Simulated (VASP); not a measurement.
Runs of VASP 6.6.1 on H. The structure is that of space group Im-3m (No. 229), or close to it. The cells are those of the table. 

```tsv
task	cell	cutoff (eV)	gap on the mesh (eV)	pressure (GPa)
single point	a = 1.541 Å, angles 109.5°, 1 atom	520	none	5.5
single point	a = 1.568 Å, angles 109.5°, 1 atom	520	none	-0.5
electric field gradients	a = 1.568 Å, angles 109.5°, 1 atom	520	none	-0.5
electric field gradients	a = 1.581 Å, angles 109.5°, 1 atom	520	none	(a)
relaxation of cell and atoms	relaxed from a = 2.436 Å, angles 109.5°, 1 atom	500	none	-0.1
```

Alike in all rows: level PBE; potentials or basis VASP PAW PBE potentials, release 64 (H); no spin polarisation; k mesh 20 × 20 × 20; smearing fermi-dirac 0.05 eV.

**Question.** Estimate the missing entries.

**Answer.** (a) -3.1.

A gap of «none» marks levels without a gap at the run's occupations.

Cost: 5 timed runs behind this needed 2.1 to 9.2 s of wall time each (median 2.7 s), on one MPI rank of AMD EPYC 9R45 (Zen 5) or Intel Xeon 6975P-C (Granite Rapids). The hosts were shared with other jobs.
